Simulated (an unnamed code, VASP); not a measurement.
# One calculation of Ca, two programs

```
Ca
1.0
     3.93775    0.00000    0.00000
     0.00000    3.93775    0.00000
     0.00000    0.00000   23.35323
Ca
4
Direct
  0.50000 0.50000 0.32115
  0.00000 0.00000 0.44038
  0.50000 0.50000 0.55962
  0.00000 0.00000 0.67885
```

Alike in both runs: task single point; functional r2SCAN; k mesh 9 × 9 × 1; occupations gaussian, width 0.1 eV; no spin polarisation.

```csv
,VASP,unnamed code
version,VASP 6.6.1,unnamed code
potentials or method,"VASP PAW PBE potentials, release 64 (Ca_sv)","scalar-relativistic, plane waves, PAW"
plane-wave cutoff (eV),520,500
valence electrons in the cell,40,40
```

|  | VASP | unnamed code | unnamed code less VASP |
| --- | --- | --- | --- |
| gap on the k mesh at the Fermi level (eV) | none | none | - |
| rms of the force components (eV/Å) | 0.047 | 0.050 | +0.0033 |

VASP's potentials were made for PBE, not for r2SCAN. Atom by atom the forces differ by 0.005 eV/Å (rms over components). A gap of «none» marks a metal or a gap that the smearing closes. The unnamed code's warnings: xc potential rough in thin density.

Run times:

- unnamed code: 36 s of wall time on 1 thread (processor not recorded), started by `dft run input.yaml --threads 1 --pin off --max-ram 3072MiB --backend cpu --events-out ev --progress --plain --runs-dir out`.

Each run was timed once on a host shared with other jobs, which can slow it. A run may also have computed things that aren't shown. The unnamed code was a development build.
